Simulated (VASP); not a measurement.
# Zr3WS2 (an interface model) in VASP: single point with PBEsol+D4

Aim: the single point of Zr3WS2 (an interface model) with PBEsol+D4.

Program: VASP 6.6.1. These are calculated values, not measurements. Logs are shortened: lines on timing, memory, paths and dates and some standing lists are left out, and cuts for length are marked.

## (1) The cell of the first run

The cell holds layers of an interface, 6 atoms: a = 3.131 Å, b = 3.131 Å, c = 25.131 Å, α = 90.00°, β = 90.00°, γ = 120.00°.

## (2) Single point, PBEsol+D4

File INCAR:

```
SYSTEM = Zr3WS2
PREC = Accurate
ENCUT = 400
EDIFF = 1E-6
ISMEAR = 1
SIGMA = 0.1
LREAL = .False.
LASPH = .True.
NELM = 120
ALGO = Normal
ISIF = 2
LWAVE = .False.
LCHARG = .False.
LDIPOL = .True.
IDIPOL = 3
DIPOL = 0.5 0.5 0.514
GGA = PS
IVDW = 13
NBANDS = 40
GGA_COMPAT = .False.
NELMDL = -8
```

File KPOINTS:

```
regular mesh
0
Gamma
  12 12 1
  0 0 0
```

File POSCAR:

```
Zr3WS2
1.0
    3.1307378595      0.0000000000      0.0000000000
   -1.5653689297      2.7112985190      0.0000000000
    0.0000000000      0.0000000000     25.1312758847
Zr S W
3 2 1
Direct
    0.3333333333      0.6666666667      0.2785373903
    0.6666666667      0.3333333333      0.3764934394
    0.3333333333      0.6666666667      0.4803271822
    0.3333333333      0.6666666667      0.5853142622
    0.3333333333      0.6666666667      0.7115283933
    0.6666666667      0.3333333333      0.6491303062
```

Potentials or basis: VASP PAW PBE potentials, release 64 (Zr_sv, S, W_sv).

Started as:

```console
cat potpaw_PBE.64/Zr_sv/POTCAR potpaw_PBE.64/S/POTCAR potpaw_PBE.64/W_sv/POTCAR > POTCAR
mpirun -np 1 vasp_std > vasp.out
```

OUTCAR:

```text
SYSTEM = Zr3WS2
   PREC = Accurate
   ENCUT = 400
   EDIFF = 1E-6
   ISMEAR = 1
   LREAL = .False.
   LASPH = .True.
   NELM = 120
   ISIF = 2
   GGA = PS
   IVDW = 13
   NELMDL = -8

 ion  position               nearest neighbor table
   1  0.333  0.667  0.279-   2 3.05   2 3.05   2 3.05
   2  0.667  0.333  0.376-   1 3.05   1 3.05   1 3.05   3 3.17   3 3.17   3 3.17
   3  0.333  0.667  0.480-   4 2.64   2 3.17   2 3.17   2 3.17
   4  0.333  0.667  0.585-   6 2.42   6 2.42   6 2.42   3 2.64
   5  0.333  0.667  0.712-   6 2.39   6 2.39   6 2.39
   6  0.667  0.333  0.649-   5 2.39   5 2.39   5 2.39   4 2.42   4 2.42   4 2.42

  LATTYP: Found a hexagonal cell.
 ALAT       =     3.1307378595
 C/A-ratio  =     8.0272692932

  Lattice vectors:

 A1 = (   3.1307378595,   0.0000000000,   0.0000000000)
 A2 = (  -1.5653689297,   2.7112985190,   0.0000000000)
 A3 = (   0.0000000000,   0.0000000000,  25.1312758847)

Analysis of symmetry for initial positions (statically):
=====================================================================
 Subroutine PRICEL returns:
 Original cell was already a primitive cell.

 Routine SETGRP: Setting up the symmetry group for a
 hexagonal supercell.

 Subroutine GETGRP returns: Found  6 space group operations
 (whereof  6 operations were pure point group operations)
 out of a pool of 24 trial point group operations.

The static configuration has the point symmetry C_3v.

Analysis of symmetry for dynamics (positions and initial velocities):
=====================================================================
 Subroutine PRICEL returns:
 Original cell was already a primitive cell.

 Routine SETGRP: Setting up the symmetry group for a
 hexagonal supercell.

 Subroutine GETGRP returns: Found  6 space group operations
 (whereof  6 operations were pure point group operations)
 out of a pool of 24 trial point group operations.

The dynamic configuration has the point symmetry C_3v.

 Subroutine INISYM returns: Found  6 space group operations
 (whereof  6 operations are pure point group operations),
 and found     1 'primitive' translations

----------------------------------------------------------------------------------------

                                     Primitive cell

  volume of cell :     213.3234

  direct lattice vectors                    reciprocal lattice vectors
     3.130737859  0.000000000  0.000000000     0.319413520  0.184413482  0.000000000
    -1.565368930  2.711298519  0.000000000     0.000000000  0.368826964  0.000000000
     0.000000000  0.000000000 25.131275885     0.000000000  0.000000000  0.039791056

  length of vectors
     3.130737859  3.130737860 25.131275885     0.368826964  0.368826964  0.039791056

  position of ions in fractional coordinates (direct lattice)
     0.333333333  0.666666667  0.278537390
     0.666666667  0.333333333  0.376493439
     0.333333333  0.666666667  0.480327182
     0.333333333  0.666666667  0.585314262
     0.333333333  0.666666667  0.711528393
     0.666666667  0.333333333  0.649130306

  ion indices of the primitive-cell ions
   primitive index   ion index
                 1           1
                 2           2
                 3           3
                 4           4
                 5           5
                 6           6

----------------------------------------------------------------------------------------

 KPOINTS: regular mesh

Automatic generation of k-mesh.
 Grid dimensions read from file:
 generate k-points for:   12   12    1

 Generating k-lattice:

  Cartesian coordinates                     Fractional coordinates (reciprocal lattice)
     0.026617793  0.015367790  0.000000000     0.083333333  0.000000000  0.000000000
     0.000000000  0.030735580  0.000000000     0.000000000  0.083333333  0.000000000
     0.000000000  0.000000000  0.039791056     0.000000000  0.000000000  1.000000000

  Length of vectors
     0.030735580  0.030735580  0.039791056

  Shift w.r.t. Gamma in fractional coordinates (k-lattice)
     0.000000000  0.000000000  0.000000000

 Subroutine IBZKPT returns following result:
 ===========================================

 Found     19 irreducible k-points:

 Following reciprocal coordinates:
            Coordinates               Weight
  0.000000  0.000000  0.000000      1.000000
  0.083333 -0.000000  0.000000      6.000000
  0.166667 -0.000000  0.000000      6.000000
  0.250000 -0.000000  0.000000      6.000000
  0.333333  0.000000  0.000000      6.000000
  0.416667  0.000000  0.000000      6.000000
[... 11 lines left out ...]
  0.333333  0.250000  0.000000     12.000000
  0.333333  0.333333  0.000000      2.000000
   k-points           NKPTS =     19   k-points in BZ     NKDIM =     19   number of bands    NBANDS=     40
   number of dos      NEDOS =    301   number of ions     NIONS =      6
   total plane-waves  NPLWV =  67200
   dimension x,y,z NGX =    20 NGY =   20 NGZ =  168
   dimension x,y,z NGXF=    40 NGYF=   40 NGZF=  336
   ions per type =               3   2   1
   NGX,Y,Z   is equivalent  to a cutoff of  10.62, 10.62, 11.11 a.u.
   NGXF,Y,Z  is equivalent  to a cutoff of  21.24, 21.24, 22.23 a.u.
 SYSTEM =  Zr3WS2
   PREC   = accura    normal or accurate (medium, high low for compatibility)
   ISTART =      0    job   : 0-new  1-cont  2-samecut
   ICHARG =      2    charge: 1-file 2-atom 10-const
   ISPIN  =      1    spin polarized calculation?
   LNONCOLLINEAR =      F non collinear calculations
   LSORBIT =      F    spin-orbit coupling
   LASPH  =      T    aspherical Exc in radial PAW
   ENCUT  =  400.0 eV  29.40 Ry    5.42 a.u.   5.11  5.11 40.98*2*pi/ulx,y,z
   NELM   =    120;   NELMIN=  2; NELMDL= -8     # of ELM steps
   EDIFF  = 0.1E-05   stopping-criterion for ELM
   LREAL  =      F    real-space projection
   EDIFFG = 0.1E-04   stopping-criterion for IOM
   NSW    =      0    number of steps for IOM
   IBRION =     -1    ionic relax: 0-MD 1-quasi-New 2-CG
   NFREE  =      0    steps in history (QN), initial steepest desc. (CG)
   ISIF   =      2    stress and relaxation
   ISYM   =      2    0-nonsym 1-usesym 2-fastsym
   POTIM  = 0.5000    time-step for ionic-motion
   TEBEG  =    0.0;   TEEND  =   0.0 temperature during run
   PSTRESS=    0.0 pullay stress
   NELECT =      62.0000    total number of electrons
   NUPDOWN=      -1.0000    fix difference up-down
   EMIN   =  10.00;   EMAX   =-10.00  energy-range for DOS
   EFERMI =   0.00;   METHOD = LEGACY
   ISMEAR =     1;   SIGMA  =   0.10  broadening in eV -4-tet -1-fermi 0-gaus
   EFERMI_NEDOS =   21; number of points for ismear=-14 and -15
   IALGO  =     38    algorithm
   IMIX   =      4    mixing-type and parameters
     AMIX     =   0.40;   BMIX     =  1.00
     AMIX_MAG =   1.60;   BMIX_MAG =  1.00
  volume/ion in A,a.u.               =      35.55       239.93
  Fermi-wavevector in a.u.,A,eV,Ry     =   1.084408  2.049233 15.999632  1.175940
  Thomas-Fermi vector in A             =   2.220497
   LORBIT       =      0    0 simple, 1 ext, 2 COOP (PROOUT), +10 PAW based schemes
   GGA     = PS    functional components
   LHFCALC =     F    Hartree Fock is set to
   AEXX    =    0.0000 exact exchange contribution
   IVDW    =    13    specifies the selected vdW correction
   LEPSILON=     F    determine dielectric tensor
   LRPA    =     F    only Hartree local field effects (RPA)
 non-spin polarized calculation
 Methfessel and Paxton  Order N= 1 SIGMA  =   0.10
  energy-cutoff  :      400.00
  volume of cell :      213.32
 maximum number of plane-waves:      3902
   NGX = 11   NGY = 11   NGZ = 81

 dipolmoment           0.000000      0.000000     -0.014731 electrons x Angstroem

 number of electron      62.0000001 magnetization

 dipolmoment           0.000000      0.000000      0.001411 electrons x Angstroem

 Free energy of the ion-electron system (eV)
  ---------------------------------------------------
  ext. energy  EPLUGINS =         0.00000000
  ---------------------------------------------------
  free energy    TOTEN  =       -51.27040050 eV

  energy without entropy =      -51.26695984  energy(sigma->0) =      -51.26925361

 E-fermi :   2.9986     XC(G=0):  -6.8941

 val. band max:        2.9943949443   @ k =   0.4167   0.0000   0.0000
 cond. band min:       3.0005143988   @ k =   0.2500  -0.0000   0.0000
 fundamental gap:      0.0061194545
 Fermi energy:         2.9986475991

 k-point     1 :       0.0000    0.0000    0.0000
  band No.  band energies     occupation
      1     -72.1006      2.00000
      2     -45.6257      2.00000
      3     -45.5756      2.00000
      4     -45.2039      2.00000
      5     -36.3815      2.00000
      6     -36.1907      2.00000
[... 32 lines left out ...]
     39       4.5443     -0.00000
     40       4.8718     -0.00000

 k-point     2 :       0.0833   -0.0000    0.0000
  band No.  band energies     occupation
      1     -72.0992      2.00000
      2     -45.6168      2.00000
      3     -45.5673      2.00000
      4     -45.1964      2.00000
      5     -36.3765      2.00000
      6     -36.2182      2.00000
[... 32 lines left out ...]
     39       4.6721     -0.00000
     40       4.7020     -0.00000

 k-point     3 :       0.1667   -0.0000    0.0000
  band No.  band energies     occupation
      1     -72.0952      2.00000
      2     -45.5926      2.00000
      3     -45.5443      2.00000
      4     -45.1756      2.00000
      5     -36.3628      2.00000
      6     -36.2927      2.00000
[... 32 lines left out ...]
     39       4.7925     -0.00000
     40       5.1728      0.00000

 k-point     4 :       0.2500   -0.0000    0.0000
  band No.  band energies     occupation
      1     -72.0899      2.00000
      2     -45.5593      2.00000
      3     -45.5127      2.00000
      4     -45.1472      2.00000
      5     -36.3929      2.00000
      6     -36.3441      2.00000
[... 32 lines left out ...]
     39       5.3963      0.00000
     40       5.4020      0.00000
[... 557 lines left out ...]
     39       5.4131      0.00000
     40       6.1392      0.00000

 k-point    18 :       0.3333    0.2500    0.0000
  band No.  band energies     occupation
      1     -72.0772      2.00000
      2     -45.4797      2.00000
      3     -45.4367      2.00000
      4     -45.0792      2.00000
      5     -36.5199      2.00000
      6     -36.4008      2.00000
[... 32 lines left out ...]
     39       5.5158      0.00000
     40       6.6053      0.00000

 k-point    19 :       0.3333    0.3333    0.0000
  band No.  band energies     occupation
      1     -72.0765      2.00000
      2     -45.4752      2.00000
      3     -45.4324      2.00000
      4     -45.0753      2.00000
      5     -36.4877      2.00000
      6     -36.4498      2.00000
[... 32 lines left out ...]
     39       5.4287      0.00000
     40       6.7083      0.00000

------------------------ aborting loop because EDIFF is reached ----------------------------------------

 vacuum level on the upper side and lower side of the slab       (xc-potential included)        -0.530        -0.469

  DFT-D4 for vdW energy calculation

  Edisp (eV):   -0.97300

  FORCE on cell =-STRESS in cart. coord.  units (eV):
  Direction    XX          YY          ZZ          XY          YZ          ZX
  --------------------------------------------------------------------------------------
  -------------------------------------------------------------------------------------
  Total      -1.25612    -1.25612     0.02232    -0.00000     0.00000    -0.00000
  in kB      -9.43415    -9.43415     0.16763    -0.00000     0.00000    -0.00000
  external pressure =       -6.23 kB  Pullay stress =        0.00 kB

 VOLUME and BASIS-vectors are now :
 -----------------------------------------------------------------------------
  energy-cutoff  :      400.00
  volume of cell :      213.32
      direct lattice vectors                 reciprocal lattice vectors
     3.130737859  0.000000000  0.000000000     0.319413520  0.184413482  0.000000000
    -1.565368930  2.711298519  0.000000000     0.000000000  0.368826964  0.000000000
     0.000000000  0.000000000 25.131275885     0.000000000  0.000000000  0.039791056

 POSITION                                       TOTAL-FORCE (eV/Angst)
 -----------------------------------------------------------------------------------
     -0.00000      1.80753      7.00000        -0.000000      0.000000     -0.009814
      1.56537      0.90377      9.46176        -0.000000      0.000000     -0.000814
     -0.00000      1.80753     12.07123        -0.000000      0.000000     -0.009601
     -0.00000      1.80753     14.70969        -0.000000      0.000000     -0.015473
     -0.00000      1.80753     17.88162        -0.000000      0.000000      0.016988
      1.56537      0.90377     16.31347         0.000000     -0.000000      0.018714
 -----------------------------------------------------------------------------------
    total drift:                               -0.000000      0.000000      0.000094

  FREE ENERGIE OF THE ION-ELECTRON SYSTEM (eV)
  ---------------------------------------------------
  free  energy   TOTEN  =       -52.2434025921 eV

  energy  without entropy=      -52.2399619255  energy(sigma->0) =      -52.24225570

 vacuum level on the upper side and lower side of the slab         7.141         7.094
```

It took 2.7 min on 1 thread of Intel Xeon 8481C, shared host; peak memory 0.3 GiB.

What came out:

| Item | Value |
| --- | --- |
| Free energy | -52.2434 eV |
| Largest force | 0.019 eV/Å |
| Band gap on the k mesh | zero (bands 31 and 32 overlap by 1.28 eV) |
| Dispersion energy per atom | -0.162 eV |

Forces on the atoms (eV/Å):
```
Zr   0.000  0.000 -0.010
Zr   0.000  0.000 -0.001
Zr   0.000  0.000 -0.010
S    0.000  0.000 -0.015
S    0.000  0.000  0.017
W    0.000  0.000  0.019
```

Caveat: the PAW data sets were made with another functional, which shifts forces and pressure a little; spin-orbit coupling is left out, which moves the levels of the heavy elements.
